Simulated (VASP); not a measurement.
# SnO2 (R3m) in VASP: notebook, part 2 of 3

VASP 6.6.1. The steps go on from the part before.

## 4. Single point, PBE

Contents of INCAR:

```
  PREC = Accurate
  ENCUT = 520
  EDIFF = 1E-6
  ISMEAR = 0
  SIGMA = 0.15
  LREAL = False
  LASPH = True
  NELM = 60
  ALGO = Normal
  ISIF = 2
  LWAVE = False
  LCHARG = False
  GGA = PE
  NBANDS = 20
```

Contents of KPOINTS:

```
regular mesh
0
Gamma
  16 16 16
```

Contents of POSCAR:

```
SnO2
1.0
    0.0000000000      2.5716524213      2.5716524213
    2.5716524213      0.0000000000      2.5716524213
    2.5716524213      2.5716524213      0.0000000000
Sn O
1 2
Direct
    0.0000000000      0.0000000000      0.0000000000
    0.2303557634      0.2303557634      0.2303557634
    0.7303557634      0.7303557634      0.7303557634
```

Potentials or basis: VASP PAW PBE potentials, release 64 (Sn_d, O).

Run with:

```console
cat potpaw_PBE.64/Sn_d/POTCAR potpaw_PBE.64/O/POTCAR > POTCAR
mpirun -np 1 vasp_std > vasp.out
```

OUTCAR:

```text
PREC = Accurate
   ENCUT = 520
   EDIFF = 1E-6
   ISMEAR = 0
   LREAL = False
   LASPH = True
   NELM = 60
   ISIF = 2
   GGA = PE

 ion  position               nearest neighbor table
   1  0.000  0.000  0.000-   2 2.05   3 2.18   3 2.18   3 2.18   2 2.29   2 2.29   2 2.29   3 2.40

   2  0.230  0.230  0.230-   1 2.05   1 2.29   1 2.29   1 2.29
   3  0.730  0.730  0.730-   1 2.18   1 2.18   1 2.18   1 2.40

  LATTYP: Found a face centered cubic cell.
 ALAT       =     5.1433048426

  Lattice vectors:

 A1 = (   0.0000000000,   2.5716524213,   2.5716524213)
 A2 = (   2.5716524213,   0.0000000000,   2.5716524213)
 A3 = (   2.5716524213,   2.5716524213,   0.0000000000)

Analysis of symmetry for initial positions (statically):
=====================================================================
 Subroutine PRICEL returns:
 Original cell was already a primitive cell.

 Routine SETGRP: Setting up the symmetry group for a
 face centered cubic supercell.

 Subroutine GETGRP returns: Found  6 space group operations
 (whereof  6 operations were pure point group operations)
 out of a pool of 48 trial point group operations.

The static configuration has the point symmetry C_3v.

Analysis of symmetry for dynamics (positions and initial velocities):
=====================================================================
 Subroutine PRICEL returns:
 Original cell was already a primitive cell.

 Routine SETGRP: Setting up the symmetry group for a
 face centered cubic supercell.

 Subroutine GETGRP returns: Found  6 space group operations
 (whereof  6 operations were pure point group operations)
 out of a pool of 48 trial point group operations.

The dynamic configuration has the point symmetry C_3v.

 Subroutine INISYM returns: Found  6 space group operations
 (whereof  6 operations are pure point group operations),
 and found     1 'primitive' translations

----------------------------------------------------------------------------------------

                                     Primitive cell

  volume of cell :      34.0147

  direct lattice vectors                    reciprocal lattice vectors
     0.000000000  2.571652421  2.571652421    -0.194427519  0.194427519  0.194427519
     2.571652421  0.000000000  2.571652421     0.194427519 -0.194427519  0.194427519
     2.571652421  2.571652421  0.000000000     0.194427519  0.194427519 -0.194427519

  length of vectors
     3.636865732  3.636865732  3.636865732     0.336758341  0.336758341  0.336758341

  position of ions in fractional coordinates (direct lattice)
     0.000000000  0.000000000  0.000000000
     0.230355763  0.230355763  0.230355763
     0.730355763  0.730355763  0.730355763

  ion indices of the primitive-cell ions
   primitive index   ion index
                 1           1
                 2           2
                 3           3

----------------------------------------------------------------------------------------

 KPOINTS: regular mesh

Automatic generation of k-mesh.
 Grid dimensions read from file:
 generate k-points for:   16   16   16

 Generating k-lattice:

  Cartesian coordinates                     Fractional coordinates (reciprocal lattice)
    -0.012151720  0.012151720  0.012151720     0.062500000  0.000000000  0.000000000
     0.012151720 -0.012151720  0.012151720     0.000000000  0.062500000  0.000000000
     0.012151720  0.012151720 -0.012151720     0.000000000  0.000000000  0.062500000

  Length of vectors
     0.021047396  0.021047396  0.021047396

  Shift w.r.t. Gamma in fractional coordinates (k-lattice)
     0.000000000  0.000000000  0.000000000

 Subroutine IBZKPT returns following result:
 ===========================================

 Found    417 irreducible k-points:

 Following reciprocal coordinates:
            Coordinates               Weight
  0.000000  0.000000  0.000000      1.000000
  0.062500  0.000000  0.000000      6.000000
  0.062500  0.062500  0.062500      2.000000
  0.125000  0.000000  0.000000      6.000000
  0.125000  0.125000  0.125000      2.000000
  0.187500  0.000000  0.000000      6.000000
[... 16 lines left out ...]
  0.062500  0.062500 -0.125000      6.000000
  0.187500  0.125000  0.187500      6.000000
 [... further k-points ...]
   k-points           NKPTS =    417   k-points in BZ     NKDIM =    417   number of bands    NBANDS=     20
   number of dos      NEDOS =    301   number of ions     NIONS =      3
   total plane-waves  NPLWV =  21952
   dimension x,y,z NGX =    28 NGY =   28 NGZ =   28
   dimension x,y,z NGXF=    56 NGYF=   56 NGZF=   56
   ions per type =               1   2
   NGX,Y,Z   is equivalent  to a cutoff of  12.80, 12.80, 12.80 a.u.
   NGXF,Y,Z  is equivalent  to a cutoff of  25.60, 25.60, 25.60 a.u.
 SYSTEM =  unknown system
   PREC   = accura    normal or accurate (medium, high low for compatibility)
   ISTART =      0    job   : 0-new  1-cont  2-samecut
   ICHARG =      2    charge: 1-file 2-atom 10-const
   ISPIN  =      1    spin polarized calculation?
   LNONCOLLINEAR =      F non collinear calculations
   LSORBIT =      F    spin-orbit coupling
   LASPH  =      T    aspherical Exc in radial PAW
   ENCUT  =  520.0 eV  38.22 Ry    6.18 a.u.   6.76  6.76  6.76*2*pi/ulx,y,z
   NELM   =     60;   NELMIN=  2; NELMDL= -5     # of ELM steps
   EDIFF  = 0.1E-05   stopping-criterion for ELM
   LREAL  =      F    real-space projection
   EDIFFG = 0.1E-04   stopping-criterion for IOM
   NSW    =      0    number of steps for IOM
   IBRION =     -1    ionic relax: 0-MD 1-quasi-New 2-CG
   NFREE  =      0    steps in history (QN), initial steepest desc. (CG)
   ISIF   =      2    stress and relaxation
   ISYM   =      2    0-nonsym 1-usesym 2-fastsym
   POTIM  = 0.5000    time-step for ionic-motion
   TEBEG  =    0.0;   TEEND  =   0.0 temperature during run
   PSTRESS=    0.0 pullay stress
   NELECT =      26.0000    total number of electrons
   NUPDOWN=      -1.0000    fix difference up-down
   EMIN   =  10.00;   EMAX   =-10.00  energy-range for DOS
   EFERMI =   0.00;   METHOD = LEGACY
   ISMEAR =     0;   SIGMA  =   0.15  broadening in eV -4-tet -1-fermi 0-gaus
   EFERMI_NEDOS =   21; number of points for ismear=-14 and -15
   IALGO  =     38    algorithm
   IMIX   =      4    mixing-type and parameters
     AMIX     =   0.40;   BMIX     =  1.00
     AMIX_MAG =   1.60;   BMIX_MAG =  1.00
  volume/ion in A,a.u.               =      11.34        76.51
  Fermi-wavevector in a.u.,A,eV,Ry     =   1.496846  2.828628 30.484490  2.240547
  Thomas-Fermi vector in A             =   2.608810
   LORBIT       =      0    0 simple, 1 ext, 2 COOP (PROOUT), +10 PAW based schemes
   GGA     = PE    functional components
   LHFCALC =     F    Hartree Fock is set to
   AEXX    =    0.0000 exact exchange contribution
   IVDW    =     0    specifies the selected vdW correction
   LEPSILON=     F    determine dielectric tensor
   LRPA    =     F    only Hartree local field effects (RPA)
 non-spin polarized calculation
 Gauss-broadening in eV      SIGMA  =   0.15
  energy-cutoff  :      520.00
  volume of cell :       34.01
 maximum number of plane-waves:       941
   NGX = 13   NGY = 13   NGZ = 13

 number of electron      25.9999993 magnetization

 Free energy of the ion-electron system (eV)
  ---------------------------------------------------
  ext. energy  EPLUGINS =         0.00000000
  ---------------------------------------------------
  free energy    TOTEN  =       -17.78340792 eV

  energy without entropy =      -17.78304526  energy(sigma->0) =      -17.78322659

 E-fermi :   7.6419     XC(G=0): -11.6714

 val. band max:        7.4383589666   @ k =   0.5000   0.5000   0.0000
 cond. band min:       7.7726251875   @ k =   0.0625   0.0625   0.0625
 fundamental gap:      0.3342662210
 Fermi energy:         7.6419488700

 k-point     1 :       0.0000    0.0000    0.0000
  band No.  band energies     occupation
      1     -13.2838      2.00000
      2     -13.1840      2.00000
      3     -13.1840      2.00000
      4     -13.0551      2.00000
      5     -13.0551      2.00000
      6     -11.9754      2.00000
[... 12 lines left out ...]
     19      22.4331      0.00000
[... 513 lines left out ...]
      4     -13.0590      2.00000
      5     -13.0475      2.00000
      6     -11.6676      2.00000
[... 12 lines left out ...]
     19      22.6101      0.00000
     20      22.8764      0.00000

 [... further k-points ...]

------------------------ aborting loop because EDIFF is reached ----------------------------------------

  FORCE on cell =-STRESS in cart. coord.  units (eV):
  Direction    XX          YY          ZZ          XY          YZ          ZX
  --------------------------------------------------------------------------------------
  -------------------------------------------------------------------------------------
  Total        0.7010846      0.7010846      0.7010846      0.4486466      0.4486466      0.4486466
  in kB       33.0228245     33.0228245     33.0228245     21.1323686     21.1323686     21.1323686
  external PRESSURE =      33.0228245 kB  Pullay stress =       0.0000000 kB

 VOLUME and BASIS-vectors are now :
 -----------------------------------------------------------------------------
  energy-cutoff  :      520.00
  volume of cell :       34.01
      direct lattice vectors                 reciprocal lattice vectors
     0.000000000  2.571652421  2.571652421    -0.194427519  0.194427519  0.194427519
     2.571652421  0.000000000  2.571652421     0.194427519 -0.194427519  0.194427519
     2.571652421  2.571652421  0.000000000     0.194427519  0.194427519 -0.194427519

 POSITION                                       TOTAL-FORCE (eV/Angst)
 -----------------------------------------------------------------------------------
      0.00000      0.00000      0.00000        -0.944223     -0.944223     -0.944223
      1.18479      1.18479      1.18479         0.713630      0.713630      0.713630
      3.75644      3.75644      3.75644         0.230593      0.230593      0.230593
 -----------------------------------------------------------------------------------
    total drift:                               -0.000203     -0.000203     -0.000203

  FREE ENERGIE OF THE ION-ELECTRON SYSTEM (eV)
  ---------------------------------------------------
  free  energy   TOTEN  =       -17.7834079202 eV

  energy  without entropy=      -17.7830452587  energy(sigma->0) =      -17.78322659
```

OSZICAR:

```text
N       E                     dE             d eps       ncg     rms          rms(c)
DAV:   1     0.242513828480E+03    0.24251E+03   -0.13539E+04 18144   0.202E+03
DAV:   2     0.509346769039E+01   -0.23742E+03   -0.22493E+03 17780   0.498E+02
DAV:   3    -0.202906020548E+02   -0.25384E+02   -0.25061E+02 19016   0.135E+02
DAV:   4    -0.209740121678E+02   -0.68341E+00   -0.68277E+00 18936   0.233E+01
DAV:   5    -0.209888923879E+02   -0.14880E-01   -0.14879E-01 21072   0.357E+00    0.109E+01
DAV:   6    -0.177773001006E+02    0.32116E+01   -0.11701E+01 25384   0.586E+01    0.387E+00
DAV:   7    -0.177993538852E+02   -0.22054E-01   -0.70859E-01 18244   0.610E+00    0.197E+00
DAV:   8    -0.177855251325E+02    0.13829E-01   -0.82286E-02 19020   0.271E+00    0.394E-01
DAV:   9    -0.177828285665E+02    0.26966E-02   -0.14336E-02 25660   0.169E+00    0.893E-02
DAV:  10    -0.177833969806E+02   -0.56841E-03   -0.16138E-03 18380   0.440E-01    0.250E-02
DAV:  11    -0.177834057604E+02   -0.87798E-05   -0.76276E-05 22532   0.997E-02    0.173E-02
DAV:  12    -0.177834069392E+02   -0.11788E-05   -0.91659E-06 21284   0.501E-02    0.126E-02
DAV:  13    -0.177834079202E+02   -0.98101E-06   -0.54313E-06 17712   0.184E-02
   1 F= -.17783408E+02 E0= -.17783227E+02  d E =-.362661E-03
```

stdout:

```text
POSCAR found type information on POSCAR SnO
 POSCAR found :  2 types and       3 ions
 scaLAPACK will be used
 LDA part: xc-table for (Slater+PW92), standard interpolation
 POSCAR, INCAR and KPOINTS ok, starting setup
 FFT: planning ... GRIDC
 FFT: planning ... GRID_SOFT
 FFT: planning ... GRID
 WAVECAR not read
 entering main loop
```

It took 4.1 min on 1 thread of Intel Xeon Platinum 8488C (Sapphire Rapids), shared host; peak memory 0.36 GiB.

Results:

```yaml
Free_energy: -17.7834 eV
Pressure: 3.3 GPa
Largest_force: 1.635 eV/Å
Band_gap_on_the_k_mesh: zero (bands 13 and 14 overlap by 0.20 eV)
```

Forces on the atoms (eV/Å):
```
Sn  -0.944 -0.944 -0.944
O    0.714  0.714  0.714
O    0.231  0.231  0.231
```

Stress tensor (GPa, compression positive):
```
3.30 2.11 2.11
2.11 3.30 2.11
2.11 2.11 3.30
```

Caveat: the cell differs from its parent crystal (all O atoms moved +0.175 Å, as atom 2 towards its neighbour atom 1 (Sn) at 2.227 Å); the cell stands under pressure; semilocal functionals underestimate gaps, and a narrow one can read as zero; spin-orbit coupling is left out, which moves the levels of the heavy elements; forces of over 1 eV/Å act on the atoms, so gaps and moduli don't describe the material at rest.

(Part 2 of 3 ends here.)

The gap in the log of VASP goes by the Fermi energy; the results here count the filled bands.